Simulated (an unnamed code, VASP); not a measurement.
Pt in VASP and in the unnamed code

Contents of INCAR:

```
SYSTEM = Pt
AGGAC = 1.0 ; AGGAX = 1.0
ALDAC = 0.0 ; ALDAX = 1.0
ALGO = Normal ; EDIFF = 1E-7
EDIFFG = -0.02 ; ENCUT = 500
GGA = B5 ; GGA_COMPAT = .False.
IBRION = 2 ; ISIF = 3
ISMEAR = -1 ; IVDW = 12
LASPH = .True. ; LCHARG = .False.
LREAL = .False. ; LWAVE = .False.
NELM = 120 ; NELMIN = 4
NSW = 50 ; PREC = Accurate
SIGMA = 0.1 ; VDW_A1 = 0.4298
VDW_A2 = 4.2359 ; VDW_S6 = 1.0
VDW_S8 = 2.6996
```

File KPOINTS:

```
k-points
0
Gamma
  13 13 13
  0 0 0
```

The input POSCAR:

```
Pt
1.0
   -1.5842200000      1.5842200000      1.5842200000
    1.5842200000     -1.5842200000      1.5842200000
    1.5842200000      1.5842200000     -1.5842200000
Pt
1
Direct
    0.0000000000      0.0000000000      0.0000000000
```

Input for the unnamed code:

```yaml
crystal:
  lattice:
    - [-1.58422, 1.58422, 1.58422]
    - [1.58422, -1.58422, 1.58422]
    - [1.58422, 1.58422, -1.58422]
  atoms:
    - { symbol: Pt, position: [0.0, 0.0, 0.0] }
basis:
  ecutwfc: 517.016338673772
kpoints:
  mp_grid:
    grid: [13, 13, 13]
hamiltonian:
  xc: blyp
  dispersion: d3bj
scf:
  occupations:
    method: fermi_dirac
relax:
  f_tol: 0.02
  max_steps: 30
  cell: {}
```

Alike in both runs: task relaxation of cell and atoms; functional BLYP; dispersion D3(BJ); k mesh 13 × 13 × 13; no spin polarisation.

```csv
,VASP,unnamed code
version,VASP 6.6.1,unnamed code
potentials or method,"VASP PAW PBE potentials, release 64 (Pt), cutoff 500 eV","plane waves, PAW"
occupations,"fermi-dirac, width 0.1 eV",fermi-dirac
valence electrons in the cell,10,18
```

```tsv
	VASP	unnamed code	unnamed code less VASP
relaxed volume (Å³/atom)	15.65	15.56	-0.090
relaxed length of the cell vector where the two differ most in proportion (Å)	2.729	2.724	-0.0052
```

VASP's potentials were made for PBE, not for BLYP. VASP's potentials hold 10 valence electrons a cell and the unnamed code's 18, so a difference there can come from the potentials and not from the codes.

Spin-orbit coupling is off throughout.

Cost of the runs:

|  | VASP | unnamed code |
| --- | --- | --- |
| wall time | not given | 4.8 s |
| run on | 1 core | 1 thread |
| processor | AMD EPYC 7R13 | Arm Neoverse V2 |
| launch command | `mpirun -np 1 vasp_std > vasp.out` | not recorded |

Each time is that of a single run on a shared host, so it is rough. The unnamed code's time covers its whole relaxation, of 5 steps. The unnamed code was a development build. These times show the scale of the cost.
